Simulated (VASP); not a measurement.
Input of a VASP 6.6.1 run:

Contents of INCAR:

```
PREC     = Accurate       # precision mode
ENCUT    = 600            # plane-wave cutoff, eV
EDIFF    = 1E-6           # SCF threshold, eV
ISMEAR   = 0              # smearing method
SIGMA    = 0.1            # smearing width, eV
LREAL    = F              # projectors in reciprocal space
LASPH    = T              # aspherical terms in the spheres
NELM     = 200            # most SCF steps
ALGO     = Normal         # electronic algorithm
ISIF     = 2              # what is computed and relaxed
LWAVE    = F              # write WAVECAR
LCHARG   = F              # write CHGCAR
ISPIN    = 2              # spin polarisation
MAGMOM   = 0 0 0 0 0 1    # initial moments
LORBIT   = 11             # projections on sites
GGA      = PE             # functional
NBANDS   = 26             # bands
GGA_COMPAT= F
```

The input KPOINTS:

```
Automatic mesh
0
Gamma
  6 6 4
```

The input POSCAR:

```
Si5F
1.0
    4.4650357600      0.0000000000      0.0000000000
   -2.2325178800      3.8668344000      0.0000000000
    0.0000000000      0.0000000000      4.7931766900
Si F
5 1
Direct
    0.0000000000      0.3317663100      0.0000000000
    0.6682336900      0.6682336900      0.0000000000
    0.3317663100      0.0000000000      0.0000000000
    0.6666666700      0.3333333300      0.5000000000
    0.3333333300      0.6666666700      0.5000000000
    0.0000000000      0.0000000000      0.5000000000
```

Potentials or basis: VASP PAW PBE potentials, release 64 (Si, F).

Run with:

```console
$ cat potpaw_PBE.64/Si/POTCAR potpaw_PBE.64/F/POTCAR > POTCAR
$ mpirun -np 1 vasp_std > vasp.out
```

Question: What does it give for the largest force?

Answer: 0.486 eV/Å.

Question: What does it give for the pressure?

Answer: 3.3 GPa.

Stress tensor (GPa, compression positive):
```
 5.77  0.00  0.00
 0.00  5.77  0.00
 0.00  0.00 -1.52
```

Caveat: the stress differs along the axes, from -2 to 6 GPa.

Cost: the PBE single point behind this (6 atoms in its input) took 69 s on one MPI rank of Intel Xeon (Emerald Rapids). The host was shared, so the time is rough.
